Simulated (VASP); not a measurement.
# Al14SiO24 (a cell with a defect) in VASP: notebook

Aim: see how the results for Al14SiO24 (a cell with a defect) move with the level of theory and the settings. Levels: PBE, HSE06. Tasks: single point.

All numbers are computed with VASP 6.6.1; they aren't measurements. Logs are shortened: lines on timing, memory, paths and dates and some standing lists are left out, and cuts for length are marked.

## 1. The cell of the first run

The cell holds a defect, 39 atoms: a = 5.181 Å, b = 10.361 Å, c = 10.361 Å, α = 55.29°, β = 55.29°, γ = 55.29°.

## 2. Single point, PBE

File INCAR:

```
SYSTEM = Al14SiO24
ALGO = Normal ; EDIFF = 1E-6
ENCUT = 520 ; GGA = PE
GGA_COMPAT = .FALSE. ; ISIF = 2
ISMEAR = -1 ; LASPH = .TRUE.
LCHARG = .FALSE. ; LREAL = Auto
LWAVE = .FALSE. ; NBANDS = 120
NELECT = 192.0 ; NELM = 120
PREC = Accurate ; SIGMA = 0.01
```

File KPOINTS:

```
Automatic mesh
0
Gamma
  1 1 1
  0.25 0.25 0.25
```

File POSCAR:

```
Al14SiO24
1.0
    2.4039417600      1.3879164200      4.3742070900
   -4.8078835200      2.7758328500      8.7484141900
    0.0000000000     -5.5516656900      8.7484141900
Si Al O
1 14 24
Direct
    0.7506551112      0.3712848204      0.3795545830
    0.1422797721      0.0742730735      0.0769135054
    0.3533672718      0.1659294236      0.1761901091
    0.6400937376      0.3286706218      0.8216033840
    0.8417264376      0.4270179020      0.9339932470
    0.1725856431      0.0768050709      0.5705070629
    0.3285330892      0.1804747159      0.6737050325
    0.6593534554      0.8168823745      0.3240125608
    0.8613292809      0.9292792575      0.4221572538
    0.1535390241      0.5805903700      0.0764387083
    0.3478674017      0.6745793571      0.1702792407
    0.6502105151      0.8264349986      0.8232907965
    0.8507863915      0.9275869344      0.9246541440
    0.1478007057      0.5747142744      0.5849887169
    0.3588923339      0.6738506154      0.6768017830
    0.4530853815      0.0243699476      0.3738801393
    0.9773349320      0.1114129022      0.2743107887
    0.0764530409      0.3733533997      0.2121275178
    0.7428099636      0.2227431024      0.0310117316
    0.2504808556      0.2639856776      0.4867136746
    0.5521747357      0.4881133031      0.1132305796
    0.4402720648      0.0315582525      0.8733204650
    0.9336237688      0.1235512806      0.7877892341
    0.0481306825      0.3770503903      0.7264450796
    0.7503886738      0.2064450324      0.5445755983
    0.2477942780      0.2773068456      0.9731713868
    0.5236501487      0.4766328990      0.6396220696
    0.4250319620      0.5387680613      0.3774666990
    0.9492682393      0.6377451844      0.2627832961
    0.0671098363      0.8722907118      0.2199422884
    0.7507251918      0.7243810347      0.0264815104
    0.2533442401      0.7777428016      0.4735905934
    0.5707336659      0.9691558612      0.1217617091
    0.4341998854      0.5309143256      0.8787259263
    0.9304143752      0.6292273841      0.7817110529
    0.0610520760      0.8775478061      0.7192892060
    0.7582438153      0.7199215533      0.5281953385
    0.2506444776      0.7891669402      0.9616967953
    0.5676263190      0.9633165182      0.6271808713
```

Potentials or basis: VASP PAW PBE potentials, release 64 (Si, Al, O).

Run with:

```
$ cat potpaw_PBE.64/Si/POTCAR potpaw_PBE.64/Al/POTCAR potpaw_PBE.64/O/POTCAR > POTCAR
$ mpirun -np 1 vasp_std > vasp.out
```

OUTCAR:

```text
SYSTEM = Al14SiO24
   EDIFF = 1E-6
   ENCUT = 520
   GGA = PE
   ISIF = 2
   ISMEAR = -1
   LASPH = .TRUE.
   LREAL = Auto
   NELECT = 192.0
   NELM = 120
   PREC = Accurate

 ion  position               nearest neighbor table
   1  0.751  0.371  0.380-  25 1.59  28 1.59  18 1.59   7 2.91   6 2.91   3 2.96  14 2.96  10 2.98
                            11 2.98
   2  0.142  0.074  0.077-  30 1.86  19 1.88  17 1.90  22 1.90  26 1.99  33 2.04   3 2.59   9 2.76
                             5 2.82  13 2.84   3 3.25  11 3.29   7 3.31
   3  0.353  0.166  0.176-  17 1.87  16 1.88  19 1.89  18 1.90  33 1.93  26 1.97   2 2.59   8 2.80
                             4 2.85   1 2.96   2 3.25   6 3.28
   4  0.640  0.329  0.822-  27 1.79  23 1.87  26 1.88  24 1.99  34 2.01  19 2.03   5 2.73  15 2.76
                             7 2.77   3 2.85   5 3.25  13 3.27
   5  0.842  0.427  0.934-  21 1.78  26 1.88  35 1.90  19 1.99  34 2.01  24 2.01   4 2.73  10 2.76
                            14 2.80   2 2.82   4 3.25  12 3.26
   6  0.173  0.077  0.571-  20 1.80  16 1.88  25 1.89  36 1.92  39 1.94  23 2.05   7 2.50   9 2.77
                            13 2.85   1 2.91   3 3.28  15 3.31
   7  0.329  0.180  0.674-  20 1.80  24 1.88  25 1.89  22 1.93  23 1.94  39 2.05   6 2.50   4 2.77
                            12 2.85   1 2.91  14 3.28   2 3.31
   8  0.659  0.817  0.324-  29 1.78  32 1.88  33 1.90  37 1.99  30 2.01  16 2.01   9 2.73  11 2.77
                             3 2.80  15 2.82   9 3.25  13 3.26
   9  0.861  0.929  0.422-  17 1.79  39 1.87  32 1.88  16 1.99  30 2.01  37 2.03   8 2.73   2 2.76
                             6 2.77  14 2.85   8 3.25  12 3.27
  10  0.154  0.581  0.076-  29 1.86  34 1.88  21 1.89  18 1.91  31 1.91  38 1.99  11 2.49   5 2.76
                            13 2.79   1 2.98  15 3.29  11 3.34
  11  0.348  0.675  0.170-  21 1.86  30 1.88  29 1.89  28 1.91  31 1.91  38 1.99  10 2.49   8 2.77
                            12 2.79   1 2.98   2 3.29  10 3.34
  12  0.650  0.826  0.823-  39 1.83  35 1.84  38 1.84  31 1.98  22 1.99  36 2.00  13 2.65  11 2.79
                            15 2.84   7 2.85   5 3.26  13 3.27   9 3.27
  13  0.851  0.928  0.925-  23 1.83  33 1.84  38 1.84  31 1.98  36 1.99  22 2.00  12 2.65  10 2.79
                             2 2.84   6 2.85   8 3.26   4 3.27  12 3.27
  14  0.148  0.575  0.585-  27 1.87  24 1.88  37 1.89  28 1.90  35 1.93  32 1.97  15 2.59   5 2.80
                             9 2.85   1 2.96  15 3.25   7 3.28
  15  0.359  0.674  0.677-  34 1.86  37 1.88  27 1.89  36 1.90  32 1.99  35 2.04  14 2.59   4 2.76
                             8 2.82  12 2.84  14 3.25  10 3.29   6 3.31
  16  0.453  0.024  0.374-   3 1.88   6 1.88   9 1.99   8 2.01
  17  0.977  0.111  0.274-   9 1.79   3 1.87   2 1.90
  18  0.076  0.373  0.212-   1 1.59   3 1.90  10 1.91
  19  0.743  0.223  0.031-   2 1.88   3 1.89   5 1.99   4 2.03
  20  0.250  0.264  0.487-   7 1.80   6 1.80
  21  0.552  0.488  0.113-   5 1.78  11 1.86  10 1.89
  22  0.440  0.032  0.873-   2 1.90   7 1.93  12 1.99  13 2.00
  23  0.934  0.124  0.788-  13 1.83   4 1.87   7 1.94   6 2.05
  24  0.048  0.377  0.726-  14 1.88   7 1.88   4 1.99   5 2.01
  25  0.750  0.206  0.545-   1 1.59   7 1.89   6 1.89
  26  0.248  0.277  0.973-   4 1.88   5 1.88   3 1.97   2 1.99
  27  0.524  0.477  0.640-   4 1.79  14 1.87  15 1.89
  28  0.425  0.539  0.377-   1 1.59  14 1.90  11 1.91
  29  0.949  0.638  0.263-   8 1.78  10 1.86  11 1.89
  30  0.067  0.872  0.220-   2 1.86  11 1.88   9 2.01   8 2.01
  31  0.751  0.724  0.026-  11 1.91  10 1.91  13 1.98  12 1.98
  32  0.253  0.778  0.474-   9 1.88   8 1.88  14 1.97  15 1.99
  33  0.571  0.969  0.122-  13 1.84   8 1.90   3 1.93   2 2.04
  34  0.434  0.531  0.879-  15 1.86  10 1.88   4 2.01   5 2.01
  35  0.930  0.629  0.782-  12 1.84   5 1.90  14 1.93  15 2.04
  36  0.061  0.878  0.719-  15 1.90   6 1.92  13 1.99  12 2.00
  37  0.758  0.720  0.528-  15 1.88  14 1.89   8 1.99   9 2.03
  38  0.251  0.789  0.962-  12 1.84  13 1.84  10 1.99  11 1.99
  39  0.568  0.963  0.627-  12 1.83   9 1.87   6 1.94   7 2.05

  LATTYP: Found a base centered monoclinic cell.
 ALAT       =    14.1357249055
 B/A-ratio  =     0.6802457681
 C/A-ratio  =     0.3664920511
 COS(beta)  =    -0.1016821385

  Lattice vectors:

 A1 = (   7.2118252800,  -1.3879164300,  -4.3742071000)
 A2 = (   2.4039417600,   6.9395821100,  -4.3742071000)
 A3 = (   2.4039417600,   1.3879164200,   4.3742070900)

Analysis of symmetry for initial positions (statically):
=====================================================================
 Subroutine PRICEL returns:
 Original cell was already a primitive cell.

 Routine SETGRP: Setting up the symmetry group for a
 base centered monoclinic supercell.

 Subroutine GETGRP returns: Found  1 space group operations
 (whereof  1 operations were pure point group operations)
 out of a pool of  4 trial point group operations.

[... 46 lines left out ...]
   NGXF,Y,Z  is equivalent  to a cutoff of  25.67, 25.67, 25.67 a.u.
 SYSTEM =  Al14SiO24
   PREC   = accura    normal or accurate (medium, high low for compatibility)
   ISTART =      0    job   : 0-new  1-cont  2-samecut
   ICHARG =      2    charge: 1-file 2-atom 10-const
   ISPIN  =      1    spin polarized calculation?
   LNONCOLLINEAR =      F non collinear calculations
   LSORBIT =      F    spin-orbit coupling
   LASPH  =      T    aspherical Exc in radial PAW
   ENCUT  =  520.0 eV  38.22 Ry    6.18 a.u.   9.63 19.27 19.27*2*pi/ulx,y,z
   NELM   =    120;   NELMIN=  2; NELMDL= -5     # of ELM steps
   EDIFF  = 0.1E-05   stopping-criterion for ELM
   LREAL  =      T    real-space projection
   EDIFFG = 0.1E-04   stopping-criterion for IOM
   NSW    =      0    number of steps for IOM
   IBRION =     -1    ionic relax: 0-MD 1-quasi-New 2-CG
   NFREE  =      0    steps in history (QN), initial steepest desc. (CG)
   ISIF   =      2    stress and relaxation
   ISYM   =      2    0-nonsym 1-usesym 2-fastsym
   POTIM  = 0.5000    time-step for ionic-motion
   TEBEG  =    0.0;   TEEND  =   0.0 temperature during run
   PSTRESS=    0.0 pullay stress
   NELECT =     192.0000    total number of electrons
   NUPDOWN=      -1.0000    fix difference up-down
   EMIN   =  10.00;   EMAX   =-10.00  energy-range for DOS
   EFERMI =   0.00;   METHOD = LEGACY
   ISMEAR =    -1;   SIGMA  =   0.01  broadening in eV -4-tet -1-fermi 0-gaus
   EFERMI_NEDOS =   21; number of points for ismear=-14 and -15
   IALGO  =     38    algorithm
   IMIX   =      4    mixing-type and parameters
     AMIX     =   0.40;   BMIX     =  1.00
     AMIX_MAG =   1.60;   BMIX_MAG =  1.00
  volume/ion in A,a.u.               =       8.98        60.61
  Fermi-wavevector in a.u.,A,eV,Ry     =   1.339808  2.531870 24.423628  1.795086
  Thomas-Fermi vector in A             =   2.468171
   LORBIT       =      0    0 simple, 1 ext, 2 COOP (PROOUT), +10 PAW based schemes
   GGA     = PE    functional components
   LHFCALC =     F    Hartree Fock is set to
   AEXX    =    0.0000 exact exchange contribution
   IVDW    =     0    specifies the selected vdW correction
   LEPSILON=     F    determine dielectric tensor
   LRPA    =     F    only Hartree local field effects (RPA)
 non-spin polarized calculation
  energy-cutoff  :      520.00
  volume of cell :      350.27
 maximum number of plane-waves:      9444
 NGX is ok and might be reduce to    40
   NGX = 19   NGY = 39   NGZ = 39

 number of electron     192.0000003 magnetization

 Free energy of the ion-electron system (eV)
  ---------------------------------------------------
  ext. energy  EPLUGINS =         0.00000000
  ---------------------------------------------------
  free energy    TOTEN  =      -271.88354698 eV

  energy without entropy =     -271.88354698  energy(sigma->0) =     -271.88354698

 E-fermi :   7.1531     XC(G=0): -11.4168

 val. band max:        6.8309024689   @ k =   0.2500   0.2500   0.2500
 cond. band min:      11.0128850947   @ k =   0.2500   0.2500   0.2500
 fundamental gap:      4.1819826258
 Fermi energy:         7.1530863377

 k-point     1 :       0.2500    0.2500    0.2500
  band No.  band energies     occupation
      1     -14.3921      2.00000
      2     -13.4743      2.00000
      3     -13.4635      2.00000
      4     -13.2902      2.00000
      5     -12.5741      2.00000
      6     -12.5546      2.00000
[... 100 lines left out ...]
    107      15.0148      0.00000
    108      15.1402      0.00000
 [bands above 108 left out]

------------------------ aborting loop because EDIFF is reached ----------------------------------------

  FORCE on cell =-STRESS in cart. coord.  units (eV):
  Direction    XX          YY          ZZ          XY          YZ          ZX
  --------------------------------------------------------------------------------------
  -------------------------------------------------------------------------------------
  Total       33.0345957     33.2627380     29.8161487     -0.1719578     -0.6180979     -1.1379665
  in kB      151.1060104    152.1495735    136.3842718     -0.7865648     -2.8272876     -5.2052574
  external PRESSURE =     146.5466186 kB  Pullay stress =       0.0000000 kB

 VOLUME and BASIS-vectors are now :
 -----------------------------------------------------------------------------
  energy-cutoff  :      520.00
  volume of cell :      350.27
      direct lattice vectors                 reciprocal lattice vectors
     2.403941760  1.387916420  4.374207090     0.207991728  0.120084080  0.076204287
    -4.807883520  2.775832850  8.748414190    -0.103995864  0.060042040  0.038102144
     0.000000000 -5.551665690  8.748414190    -0.000000000 -0.120084080  0.038102144

 POSITION                                       TOTAL-FORCE (eV/Angst)
 -----------------------------------------------------------------------------------
      0.01944     -0.03469      9.85218         0.009185      0.003595      0.002284
     -0.01506     -0.02336      1.94500        -0.001686      0.011392      0.001345
      0.05171     -0.02711      4.53871        -0.016970      0.002938      0.028438
     -0.04146     -2.76054     12.86298         0.025469     -0.022082      0.007795
     -0.02959     -2.83164     15.58857         0.019320      0.004923     -0.000152
      0.04562     -2.71453      6.41788        -0.015134     -0.028605     -0.022538
[... 31 lines left out ...]
     -3.19169     -2.80055     16.41365        -0.001712     -0.000518      0.003554
     -3.26697     -0.02007     16.39725         0.014339     -0.011177      0.013452
 -----------------------------------------------------------------------------------
    total drift:                               -0.000648     -0.021799      0.011452

  FREE ENERGIE OF THE ION-ELECTRON SYSTEM (eV)
  ---------------------------------------------------
  free  energy   TOTEN  =      -271.8835469752 eV

  energy  without entropy=     -271.8835469752  energy(sigma->0) =     -271.88354698
```

It took 2.1 min on 1 thread of Intel Xeon (Emerald Rapids), shared host; peak memory 0.54 GiB.

Results:

```
Free energy   : -271.8835 eV
Largest force : 0.089 eV/Å
```

Forces in eV/Å, atoms in the order of the input:
```
Si   0.009  0.004  0.002
Al  -0.002  0.011  0.001
Al  -0.017  0.003  0.028
Al   0.025 -0.022  0.008
Al   0.019  0.005  0.000
Al  -0.015 -0.029 -0.023
Al   0.040 -0.024  0.038
Al  -0.014 -0.004  0.005
Al  -0.006 -0.030 -0.009
Al   0.012 -0.023 -0.034
Al   0.015 -0.023  0.024
Al   0.003  0.003 -0.021
Al   0.006  0.005  0.016
Al   0.004  0.027 -0.029
Al  -0.018  0.013 -0.004
O    0.002  0.003 -0.013
O    0.005  0.006  0.017
O    0.023  0.078  0.001
O    0.007  0.003 -0.014
O   -0.041  0.051  0.006
O   -0.001  0.001  0.014
O   -0.015  0.000 -0.003
O   -0.008  0.005 -0.013
O    0.000  0.000  0.003
O    0.043 -0.068 -0.007
O   -0.002  0.006 -0.003
O   -0.002  0.000 -0.018
O   -0.089  0.007  0.004
O    0.000 -0.003 -0.018
O    0.003  0.004 -0.012
O   -0.004 -0.001  0.003
O    0.004  0.002  0.003
O   -0.009 -0.003 -0.008
O   -0.004  0.001  0.010
O    0.001  0.003  0.010
O    0.005  0.005  0.002
O    0.005 -0.005  0.018
O   -0.002 -0.001  0.004
O    0.014 -0.011  0.013
```

Caveat: the k points lie up to 1.22 Å⁻¹ apart, too coarse for converged energies, forces and pressures; the cell carries a net charge on a neutralising background, which shifts energy and pressure; the cell is charged against a uniform background, so pressure and absolute levels hang on convention.

## 3. Single point, HSE06

File POSCAR:

```
Al14SiO24
1.0
    2.4039417600      1.3879164200      4.3742070900
   -4.8078835200      2.7758328500      8.7484141900
    0.0000000000     -5.5516656900      8.7484141900
Si Al O
1 14 24
Direct
    0.7506552600      0.3712847900      0.3795545600
    0.1422796500      0.0742730900      0.0769135200
    0.3533671200      0.1659294500      0.1761901400
    0.6400936700      0.3286706200      0.8216034500
    0.8417265100      0.4270178900      0.9339932600
    0.1725856000      0.0768050900      0.5705070600
    0.3285331100      0.1804747900      0.6737050000
    0.6593533600      0.8168824100      0.3240125900
    0.8613292400      0.9292792400      0.4221572500
    0.1535389600      0.5805903100      0.0764387400
    0.3478674000      0.6745793900      0.1702791900
    0.6502105400      0.8264350100      0.8232908200
    0.8507864000      0.9275869600      0.9246541600
    0.1478006900      0.5747143400      0.5849886800
    0.3588922400      0.6738505800      0.6768018300
    0.4530853100      0.0243699400      0.3738801500
    0.9773349800      0.1114129000      0.2743107400
    0.0764529700      0.3733534500      0.2121274900
    0.7428099100      0.2227430700      0.0310117500
    0.2504809200      0.2639856300      0.4867136700
    0.5521748000      0.4881132900      0.1132305500
    0.4402721200      0.0315582400      0.8733205000
    0.9336238000      0.1235512500      0.7877892800
    0.0481307500      0.3770503300      0.7264450700
    0.7503887000      0.2064450200      0.5445755800
    0.2477941500      0.2773068300      0.9731714100
    0.5236502100      0.4766328500      0.6396221300
    0.4250319300      0.5387680200      0.3774667300
    0.9492682800      0.6377451400      0.2627832700
    0.0671097900      0.8722907700      0.2199422400
    0.7507250900      0.7243810500      0.0264815200
    0.2533443500      0.7777427700      0.4735905700
    0.5707336800      0.9691558400      0.1217617100
    0.4341997600      0.5309143200      0.8787259500
    0.9304142600      0.6292273900      0.7817110600
    0.0610521400      0.8775477500      0.7192892600
    0.7582437100      0.7199215400      0.5281953800
    0.2506445200      0.7891669000      0.9616968000
    0.5676263000      0.9633165600      0.6271808400
```

File INCAR.step1:

```
SYSTEM = Al14SiO24
  PREC = Accurate
  ENCUT = 520
  EDIFF = 1E-5
  ISMEAR = -1
  SIGMA = 0.01
  LREAL = Auto
  LASPH = .True.
  NELM = 120
  ALGO = Normal
  ISIF = 2
  LWAVE = .True.
  LCHARG = .False.
  GGA = PE
  NELECT = 192.0
  NBANDS = 120
  GGA_COMPAT = .False.
```

File INCAR.step2:

```
SYSTEM = Al14SiO24
  PREC = Accurate
  ENCUT = 520
  EDIFF = 1E-6
  ISMEAR = -1
  SIGMA = 0.01
  LREAL = Auto
  LASPH = .True.
  NELM = 120
  ALGO = Normal
  ISIF = 2
  LWAVE = .False.
  LCHARG = .False.
  GGA = PE
  LHFCALC = .True.
  HFSCREEN = 0.2079
  PRECFOCK = Fast
  ISTART = 1
  NELECT = 192.0
  NBANDS = 120
  GGA_COMPAT = .False.
```

KPOINTS is that of step 2.

Potentials or basis: VASP PAW PBE potentials, release 64 (Si, Al, O).

Run with:

```
$ cat potpaw_PBE.64/Si/POTCAR potpaw_PBE.64/Al/POTCAR potpaw_PBE.64/O/POTCAR > POTCAR
$ cp INCAR.step1 INCAR
$ mpirun -np 1 vasp_std > vasp.out
$ cp INCAR.step2 INCAR
$ mpirun -np 1 vasp_std > vasp.out
```

Run time: 16 min. Hardware: 1 thread of Oxide Virtual Turin-like, shared host; peak memory 0.67 GiB.

Results (log left out):

| Item | Value |
| --- | --- |
| Free energy | -333.6871 eV |
| Largest force | 0.501 eV/Å |

Forces in eV/Å, atoms in the order of the input:
```
Si   0.000  0.019  0.003
Al  -0.020 -0.031  0.059
Al   0.026  0.004 -0.057
Al   0.000 -0.006  0.015
Al  -0.025 -0.026 -0.013
Al  -0.021  0.028  0.119
Al  -0.005  0.010 -0.104
Al   0.035  0.019  0.017
Al  -0.008  0.001 -0.016
Al   0.038  0.012  0.088
Al  -0.028 -0.029 -0.097
Al  -0.008  0.012 -0.031
Al   0.003  0.019  0.026
Al  -0.019 -0.010  0.057
Al   0.028  0.008 -0.062
O    0.041  0.004 -0.015
O    0.273  0.093 -0.093
O   -0.244 -0.421 -0.002
O    0.014  0.034 -0.019
O    0.209 -0.383  0.007
O   -0.214  0.206 -0.101
O    0.042 -0.028 -0.003
O    0.026  0.035  0.004
O   -0.021 -0.033  0.004
O   -0.247  0.436 -0.009
O    0.022 -0.026 -0.003
O   -0.211 -0.187  0.093
O    0.477 -0.011  0.006
O   -0.071  0.284  0.096
O   -0.030 -0.005 -0.014
O   -0.040  0.059  0.003
O    0.019 -0.034  0.002
O   -0.060  0.001 -0.002
O    0.020  0.026  0.012
O    0.024  0.049  0.004
O    0.001 -0.056  0.003
O   -0.025  0.005  0.022
O    0.028 -0.053  0.004
O   -0.029 -0.026 -0.004
```

Levels at points of the mesh, in eV from the Fermi level:
```tsv
k point	band 93	band 94	band 95	band 96	band 97	band 98	band 99	band 100
(0.25, 0.25, 0.25)	-1.54	-1.42	-0.98	-0.30	5.69	6.30	7.52	8.79
```

Caveat: the k points lie up to 1.22 Å⁻¹ apart, too coarse for converged energies, forces and pressures; the cell carries a net charge on a neutralising background, which shifts energy and pressure; the cell is charged against a uniform background, so pressure and absolute levels hang on convention; the PAW data sets were made with another functional, which shifts forces and pressure a little.
